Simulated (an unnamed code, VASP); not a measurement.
Hf2S: VASP beside the unnamed code

INCAR

```
  PREC = Accurate
  ENCUT = 600
  EDIFF = 1E-6
  ISMEAR = 0
  SIGMA = 0.1
  LREAL = F
  LASPH = T
  NELM = 100
  ALGO = Normal
  ISIF = 3
  LWAVE = F
  LCHARG = F
  GGA = PE
  IBRION = 2
  NSW = 90
  EDIFFG = -0.04
```

The input KPOINTS:

```
regular mesh
0
Gamma
  4 4 4
```

Contents of POSCAR:

```
Hf2S
1.0
    4.1775117107      0.0000000000      0.0000000000
    0.0000000000      4.1775117107      0.0000000000
    0.0000000000      0.0000000000      6.3740540656
Hf S
4 2
Direct
    0.0000000000      0.0000000000      0.0000000000
    0.5000000000      0.5000000000      0.0000000000
    0.0000000000      0.5000000000      0.2700000000
    0.5000000000      0.0000000000      0.7300000000
    0.0000000000      0.5000000000      0.7000000000
    0.5000000000      0.0000000000      0.3000000000
```

Input for the unnamed code:

```yaml
crystal:
  lattice:
    - [4.1775117107, 0.0, 0.0]
    - [0.0, 4.1775117107, 0.0]
    - [0.0, 0.0, 6.3740540656]
  atoms:
    - { symbol: Hf, position: [0.0, 0.0, 0.0] }
    - { symbol: Hf, position: [0.5, 0.5, 0.0] }
    - { symbol: Hf, position: [0.0, 0.5, 0.27] }
    - { symbol: Hf, position: [0.5, 0.0, 0.73] }
    - { symbol: S, position: [0.0, 0.5, 0.7] }
    - { symbol: S, position: [0.5, 0.0, 0.3] }
basis:
  ecutwfc: 420
kpoints:
  mp_grid: { grid: [4, 4, 4] }
hamiltonian:
  xc: pbe
scf:
  occupations: { method: gaussian, width: 0.1 }
  lower_state_search: "off"
output:
  forces: true
  stress: true
  eigenvalues: true
relax:
  adjacent_minimum: "off"
  f_tol: 0.04
  max_steps: 70
  cell: { stress_tol: 0.4 }
```

Alike in both runs: task relaxation of cell and atoms; functional PBE; k mesh 4 × 4 × 4; occupations gaussian, width 0.1 eV; no spin polarisation.

```csv
,VASP,unnamed code
version,VASP 6.6.1,unnamed code
potentials or method,"VASP PAW PBE potentials, release 64 (Hf_pv, S), cutoff 600 eV","scalar-relativistic, plane waves, PAW"
valence electrons in the cell,52,116
```

The unnamed code gave:

- gap on the k mesh at the Fermi level, each at its own relaxed structure (eV): none
- relaxed volume (Å³/atom): 18.05
- relaxed cell length with the largest relative difference (Å): 3.854

Q: What did VASP give for the same quantities?

A: gap on the k mesh at the Fermi level, each at its own relaxed structure (eV): none; relaxed volume (Å³/atom): 17.93; relaxed cell length with the largest relative difference (Å): 3.841.

A gap of «none» marks a metal or a gap that the smearing closes. VASP's potentials hold 52 valence electrons a cell and the unnamed code's 116, so a difference there can come from the potentials and not from the codes.

The k mesh is coarse, so the values compare programs but aren't converged. Spin-orbit coupling is off throughout.

Run times:

|  | VASP | unnamed code |
| --- | --- | --- |
| wall time | not given | 95 s |
| run on | 1 core | 1 thread |
| processor | Intel Xeon 6975P-C | Intel Xeon Platinum 8375C (Ice Lake) |
| launch command | `mpirun -np 1 vasp_std > vasp.out` | `dft run input.yaml --threads 1 --pin off --max-ram 2560MiB --backend cpu --events-out ev --progress --plain --runs-dir out` |

Each run was timed once on a host shared with other jobs, which can slow it. The unnamed code's time covers its whole relaxation, of 8 steps. The unnamed code was a development build.
